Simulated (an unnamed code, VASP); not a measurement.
TaN in VASP and in the unnamed code

```
Ta N
1.0
     2.73231    0.00000    0.00000
     0.00000    2.73231    0.00000
     0.00000    0.00000    2.73231
Ta N
1 1
Direct
  0.00000 0.00000 0.00000
  0.50000 0.50000 0.50000
```

Alike in both runs: task single point; functional r2SCAN; k mesh 7 × 7 × 7; occupations gaussian, width 0.05 eV; collinear spin; Hubbard terms Ta d U = 1.0 eV.

```csv
,VASP,unnamed code
version,VASP 6.6.1,unnamed code
potentials or method,"VASP PAW PBE potentials, release 64 (Ta_sv_GW, N)","scalar-relativistic, plane waves, PAW"
plane-wave cutoff (eV),770,500
valence electrons in the cell,18,18
```

The unnamed code gave:

| Property | Result |
| --- | --- |
| gap on the k mesh at the Fermi level (eV) | none |
| pressure (GPa) | 2.7 |
| net moment per atom (μB) | 0.10 |
| size of the moment on the site where the two differ most (μB) | 0.11 |

Question: Estimate VASP's values.

Answer: gap on the k mesh at the Fermi level (eV): none; pressure (GPa): 4.4; net moment per atom (μB): 0.10; size of the moment on the site where the two differ most (μB): 0.16.

VASP's potentials were made for PBE, not for r2SCAN. Site moments also hang on the region over which each program counts them. The programs project onto different local orbitals, so the same U acts differently, and such runs can settle in different states. A gap of «none» marks a metal or a gap that the smearing closes. The unnamed code's warnings: filled band counts differ across k points, seeded moment not kept, stability check not made.

Spin-orbit coupling is off throughout.

Time and hardware:

- unnamed code: 1.2 s of wall time on 2 threads of an AMD EPYC 9R45 (Zen 5), started by `dft run input.yaml --threads 2 --pin off --max-ram 3072MiB --backend cpu --events-out ev --progress --plain --runs-dir out`.

Each run was timed once on a host shared with other jobs, which can slow it. A time includes anything else that the run computed. The unnamed code was a development build. These times show the scale of the cost.
